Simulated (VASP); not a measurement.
Here is a VASP 6.6.1 calculation.

The input INCAR:

```
SYSTEM = Mn
PREC = Accurate
ENCUT = 520
EDIFF = 1E-6
ISMEAR = -1
SIGMA = 0.1
LREAL = .FALSE.
LASPH = .TRUE.
NELM = 80
ALGO = Normal
ISIF = 2
LWAVE = .FALSE.
LCHARG = .FALSE.
GGA = CA
NBANDS = 34
```

File KPOINTS:

```
Automatic mesh
0
G
  19 19 6
  0 0 0
```

POSCAR

```
Mn
1.0
    2.4340047625      0.0000000000      0.0000000000
   -1.2170023812      2.1079099573      0.0000000000
    0.0000000000      0.0000000000      7.8377764739
Mn
4
Direct
    1.0000000000      0.0000000000      1.0000000000
    1.0000000000      1.0000000000      0.5000000000
    0.3333333333      0.6666666667      0.2500000000
    0.6666666667      0.3333333333      0.7500000000
```

Potentials or basis: VASP PAW LDA potentials, release 64 (Mn_pv).

Launch:

```bash
$ cat potpaw_LDA.64/Mn_pv/POTCAR > POTCAR
$ mpirun -np 1 vasp_std > vasp.out
```

(1) Estimate the band gap on the k mesh.

(2) Estimate the pressure.

Results:

(1) zero (band 26 reaches 12.64 eV, above the bottom of band 27 at 10.30 eV).

(2) 0.4 GPa.

Caveat: the run has no spin polarisation.

Cost: the LDA single point behind this (4 atoms in its input) took 1.9 min (wall time) on one MPI rank of Intel Xeon 6975P-C (Granite Rapids). The host was shared with other jobs, which can slow a run.
